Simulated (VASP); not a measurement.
# SiC (F-43m) in VASP: notebook

The runs below take SiC through vibrations by perturbation theory, with PBEsol.

Program: VASP 6.6.1. These are calculated values, not measurements. Logs are shortened: lines on timing, memory, paths and dates and some standing lists are left out, and cuts for length are marked.

### Step 1. The cell of the first run

It takes space group F-43m (No. 216, cubic). The conventional cell has a = 4.328 Å, b = 4.328 Å, c = 4.328 Å, α = 90.00°, β = 90.00°, γ = 90.00°. Si (site symmetry -43m) has 4 C at 1.87 Å within 2.5 Å. C (site symmetry -43m) has 4 Si at 1.87 Å within 2.5 Å.

### Step 2. Vibrations by perturbation theory, PBEsol (10.13 Å³/atom)

The input, INCAR:

```
SYSTEM = SiC
  ALGO = Normal
  EDIFF = 1E-8
  ENCUT = 600
  GGA = PS
  GGA_COMPAT = .False.
  IBRION = 8
  ISIF = 2
  ISMEAR = 0
  LASPH = .True.
  LCHARG = .True.
  LEPSILON = .True.
  LREAL = .False.
  LWAVE = .False.
  NELM = 120
  NSW = 1
  PREC = Accurate
  SIGMA = 0.01
```

The input, KPOINTS:

```
k-points
0
Gamma
  10 10 10
  0 0 0
```

The input, POSCAR:

```
SiC
1.0
    0.0000000000      2.1637996205      2.1637996205
    2.1637996205      0.0000000000      2.1637996205
    2.1637996205      2.1637996205      0.0000000000
Si C
1 1
Direct
    0.0000000000      0.0000000000      0.0000000000
    0.2500000000      0.2500000000      0.2500000000
```

Potentials or basis: VASP PAW PBE potentials, release 64 (Si, C).

On the command line:

```sh
$ cat potpaw_PBE.64/Si/POTCAR potpaw_PBE.64/C/POTCAR > POTCAR
$ mpirun -np 1 vasp_std > vasp.out
```

OUTCAR:

```text
SYSTEM = SiC
   EDIFF = 1E-8
   ENCUT = 600
   GGA = PS
   IBRION = 8
   ISIF = 2
   ISMEAR = 0
   LASPH = .True.
   LEPSILON = .True.
   LREAL = .False.
   NELM = 120
   NSW = 1
   PREC = Accurate

 ion  position               nearest neighbor table
   1  0.000  0.000  0.000-   2 1.87   2 1.87   2 1.87   2 1.87
   2  0.250  0.250  0.250-   1 1.87   1 1.87   1 1.87   1 1.87

  LATTYP: Found a face centered cubic cell.
 ALAT       =     4.3275992410

  Lattice vectors:

 A1 = (   0.0000000000,   2.1637996205,   2.1637996205)
 A2 = (   2.1637996205,   0.0000000000,   2.1637996205)
 A3 = (   2.1637996205,   2.1637996205,   0.0000000000)

Analysis of symmetry for initial positions (statically):
=====================================================================
 Subroutine PRICEL returns:
 Original cell was already a primitive cell.

 Routine SETGRP: Setting up the symmetry group for a
 face centered cubic supercell.

 Subroutine GETGRP returns: Found 24 space group operations
 (whereof 24 operations were pure point group operations)
 out of a pool of 48 trial point group operations.

The static configuration has the point symmetry T_d .

Analysis of symmetry for dynamics (positions and initial velocities):
=====================================================================
 Subroutine PRICEL returns:
 Original cell was already a primitive cell.

 Routine SETGRP: Setting up the symmetry group for a
 face centered cubic supercell.

 Subroutine GETGRP returns: Found 24 space group operations
 (whereof 24 operations were pure point group operations)
 out of a pool of 48 trial point group operations.

The dynamic configuration has the point symmetry T_d .

 Subroutine INISYM returns: Found 24 space group operations
 (whereof 24 operations are pure point group operations),
 and found     1 'primitive' translations

----------------------------------------------------------------------------------------

                                     Primitive cell

  volume of cell :      20.2619

  direct lattice vectors                    reciprocal lattice vectors
     0.000000000  2.163799620  2.163799620    -0.231075001  0.231075001  0.231075001
     2.163799620  0.000000000  2.163799620     0.231075001 -0.231075001  0.231075001
     2.163799620  2.163799620  0.000000000     0.231075001  0.231075001 -0.231075001

  length of vectors
     3.060074770  3.060074770  3.060074770     0.400233643  0.400233643  0.400233643

  position of ions in fractional coordinates (direct lattice)
     0.000000000  0.000000000  0.000000000
     0.250000000  0.250000000  0.250000000

  ion indices of the primitive-cell ions
   primitive index   ion index
                 1           1
                 2           2

----------------------------------------------------------------------------------------

 KPOINTS: k-points

Automatic generation of k-mesh.
 Grid dimensions read from file:
 generate k-points for:   10   10   10

 Generating k-lattice:

  Cartesian coordinates                     Fractional coordinates (reciprocal lattice)
    -0.023107500  0.023107500  0.023107500     0.100000000  0.000000000  0.000000000
     0.023107500 -0.023107500  0.023107500     0.000000000  0.100000000  0.000000000
     0.023107500  0.023107500 -0.023107500     0.000000000  0.000000000  0.100000000

  Length of vectors
     0.040023364  0.040023364  0.040023364

  Shift w.r.t. Gamma in fractional coordinates (k-lattice)
     0.000000000  0.000000000  0.000000000

 Subroutine IBZKPT returns following result:
 ===========================================

 Found     47 irreducible k-points:

 Following reciprocal coordinates:
[... 369 lines left out ...]
  energy-cutoff  :      600.00
  volume of cell :       20.26
      direct lattice vectors                 reciprocal lattice vectors
     0.000000000  2.163799620  2.163799620    -0.231075001  0.231075001  0.231075001
     2.163799620  0.000000000  2.163799620     0.231075001 -0.231075001  0.231075001
     2.163799620  2.163799620  0.000000000     0.231075001  0.231075001 -0.231075001

 POSITION                                       TOTAL-FORCE (eV/Angst)
 -----------------------------------------------------------------------------------
      0.00000      0.00000      0.00000        -0.000000      0.000000      0.000000
      1.08190      1.08190      1.08190         0.000000     -0.000000     -0.000000
 -----------------------------------------------------------------------------------
    total drift:                                0.000000      0.000000      0.000000

  FREE ENERGIE OF THE ION-ELECTRON SYSTEM (eV)
  ---------------------------------------------------
  free  energy   TOTEN  =       -15.9091974477 eV

  energy  without entropy=      -15.9091974477  energy(sigma->0) =      -15.90919745

 HEAD OF MICROSCOPIC STATIC DIELECTRIC TENSOR (INDEPENDENT PARTICLE, excluding Hartree and local field effects)
 ------------------------------------------------------
           7.348306    -0.000000     0.000000
          -0.000000     7.348306    -0.000000
           0.000000    -0.000000     7.348306
 ------------------------------------------------------

 Free energy of the ion-electron system (eV)
  ---------------------------------------------------
  ---------------------------------------------------
  free energy    TOTEN  =        -0.36095000 eV

  energy without entropy =       -0.36095000

------------------------ aborting loop because EDIFF is reached ----------------------------------------

--------------------------------------- Ionic step        2  -------------------------------------------

------------------------ aborting loop because EDIFF is reached ----------------------------------------

--------------------------------------- Ionic step        3  -------------------------------------------

------------------------ aborting loop because EDIFF is reached ----------------------------------------

 PIEZOELECTRIC TENSOR FIELD DIRECTION 3  (e Angst)
 -----------------------------------------------------------------------------
    -0.00064 -1.26133  0.00000           ( -0.00000 -0.05318  0.00000)
    -1.26133 -0.00064  0.00000           ( -0.05318 -0.00000  0.00000)
     0.00000  0.00000  0.00077           (  0.00000  0.00000 -0.00000)

 PIEZOELECTRIC TENSOR FIELD DIRECTION 3  (C/m^2)
 -----------------------------------------------------------------------------
    -0.00051 -0.99737  0.00000
    -0.99737 -0.00051  0.00000
     0.00000  0.00000  0.00061

--------------------------------------- Ionic step        4  -------------------------------------------

------------------------ aborting loop because EDIFF is reached ----------------------------------------

[... ionic steps 5 to 6 ...]

--------------------------------------- Ionic step        7  -------------------------------------------

 Free energy of the ion-electron system (eV)
  ---------------------------------------------------
  ---------------------------------------------------
  free energy    TOTEN  =        -0.12527117 eV

  energy without entropy =       -0.12527117

------------------------ aborting loop because EDIFF is reached ----------------------------------------

 INTERNAL STRAIN TENSOR  FOR ION    2  DIRECTION 1   (eV/Angst):
 -----------------------------------------------------------------------------
    -0.00816  0.00000  0.00000
     0.00000  0.00350 -9.66529
     0.00000 -9.66529  0.00350

 MACROSCOPIC STATIC DIELECTRIC TENSOR (including local field effects in DFT)
 ------------------------------------------------------
           7.055225     0.000000    -0.000000
           0.000000     7.055225    -0.000000
           0.000000     0.000000     7.055225
 ------------------------------------------------------

 PIEZOELECTRIC TENSOR (including local field effects)  for field in x, y, z        (e  Angst)
          XX          YY          ZZ          XY          YZ          ZX
  --------------------------------------------------------------------------------
  x    -0.00000     0.00000     0.00000     0.00000    -1.25889     0.00000
  y     0.00000     0.00000     0.00000     0.00000     0.00000    -1.25889
  z     0.00000     0.00000    -0.00000    -1.25889     0.00000     0.00000

 PIEZOELECTRIC TENSOR (including local field effects)  for field in x, y, z        (C/m^2)
          XX          YY          ZZ          XY          YZ          ZX
  --------------------------------------------------------------------------------
  x    -0.00000     0.00000     0.00000     0.00000    -0.99545     0.00000
  y     0.00000     0.00000     0.00000     0.00000     0.00000    -0.99545
  z     0.00000     0.00000    -0.00000    -0.99545     0.00000     0.00000

 BORN EFFECTIVE CHARGES (including local field effects) (in |e|, cummulative output)
 ---------------------------------------------------------------------------------
 ion    1
    1     2.71831     0.00000     0.00000
    2     0.00000     2.71831     0.00000
    3     0.00000     0.00000     2.71831
 ion    2
    1    -2.71831     0.00000     0.00000
    2     0.00000    -2.71831     0.00000
    3     0.00000    -0.00000    -2.71831

 INTERNAL STRAIN TENSOR FOR ION    2 for displacements in x,y,z  (eV/Angst):
          X           Y           Z          XY          YZ          ZX
  --------------------------------------------------------------------------------
  x    -0.00000     0.00000     0.00000     0.00000    -9.66529     0.00000
  y     0.00000    -0.00000     0.00000     0.00000     0.00000    -9.66529
  z     0.00000     0.00000    -0.00000    -9.66529     0.00000     0.00000

 SECOND DERIVATIVES (NOT SYMMETRIZED)
 ------------------------------------
               1X          1Y          1Z          2X          2Y          2Z
  1X   -20.094494    0.000000    0.000000   20.094494    0.000000    0.000000
  1Y     0.000000  -20.094494    0.000000    0.000000   20.094494    0.000000
  1Z     0.000000    0.000000  -20.094494    0.000000    0.000000   20.094494
  2X    20.095739    0.000000    0.000000  -20.095739    0.000000    0.000000
  2Y     0.000000   20.095739    0.000000    0.000000  -20.095739    0.000000
  2Z     0.000000    0.000000   20.095739    0.000000    0.000000  -20.095739

 Eigenvectors and eigenvalues of the dynamical matrix
 ----------------------------------------------------

   1 f  =   24.161418 THz   151.810664 2PiTHz  805.938142 cm-1    99.923549 meV
             X         Y         Z           dx          dy          dz
      0.000000  0.000000  0.000000    -0.547305    0.000000    0.000000
      1.081900  1.081900  1.081900     0.836933    0.000000    0.000000
[... 21 lines left out ...]
   6 f/i=    0.000343 THz     0.002155 2PiTHz    0.011438 cm-1     0.001418 meV
             X         Y         Z           dx          dy          dz
      0.000000  0.000000  0.000000     0.000000   -0.268049   -0.792847
      1.081900  1.081900  1.081900     0.000000   -0.175289   -0.518476

--------------------------------------------------------------------------------------------------------

 MACROSCOPIC STATIC DIELECTRIC TENSOR IONIC CONTRIBUTION
 ------------------------------------------------------
           3.283916    -0.000000     0.000000
          -0.000000     3.283916     0.000000
           0.000000     0.000000     3.283916
 ------------------------------------------------------

 ELASTIC MODULI CONTR FROM IONIC RELAXATION (kBar)
 Direction    XX          YY          ZZ          XY          YZ          ZX
 --------------------------------------------------------------------------------
 XX          -0.0000      0.0000      0.0000      0.0000     -0.0000      0.0000
 YY           0.0000     -0.0000      0.0000      0.0000      0.0000     -0.0000
 ZZ           0.0000      0.0000     -0.0000     -0.0000      0.0000      0.0000
 XY           0.0000      0.0000     -0.0000   -340.4470      0.0000     -0.0000
 YZ          -0.0000      0.0000      0.0000      0.0000   -340.4470      0.0000
 ZX           0.0000     -0.0000      0.0000     -0.0000      0.0000   -340.4470
 --------------------------------------------------------------------------------

 PIEZOELECTRIC TENSOR IONIC CONTR  for field in x, y, z        (C/m^2)
          XX          YY          ZZ          XY          YZ          ZX
  --------------------------------------------------------------------------------
  x     0.00000    -0.00000    -0.00000    -0.00000     0.99493    -0.00000
  y    -0.00000     0.00000    -0.00000     0.00000    -0.00000     0.99493
  z    -0.00000    -0.00000     0.00000     0.99493     0.00000     0.00000
```

It took 2.1 min on 1 thread of Intel Xeon Platinum 8259CL at 2.50GHz (Skylake/Cascade Lake), shared host; peak memory 0.21 GiB.

What came out:

| Property | Result |
| --- | --- |
| Electronic dielectric tensor (diagonal) | 7.06 |
| Born charges (mean of the diagonal) | Si +2.72; C -2.72 e |
| Highest phonon frequency at Γ, LO-TO splitting left out | 806 cm⁻¹ |

Phonon frequencies in cm⁻¹ (negative: imaginary):
| q point | frequencies |
| --- | --- |
| (0.000, 0.000, 0.000) | 0 0 0 806 806 806 |

Electronic dielectric tensor:
```
7.06 0.00 0.00
0.00 7.06 0.00
0.00 0.00 7.06
```

Born effective charge tensors (e):
atom 1, Si
```
2.72 0.00 0.00
0.00 2.72 0.00
0.00 0.00 2.72
```
atom 2, C
```
-2.72  0.00  0.00
 0.00 -2.72  0.00
 0.00  0.00 -2.72
```

Caveat: the cell stands under pressure or tension, which shifts response properties; the PAW data sets were made with another functional, which shifts forces and pressure a little.

(Part 1 of 2 ends here.)
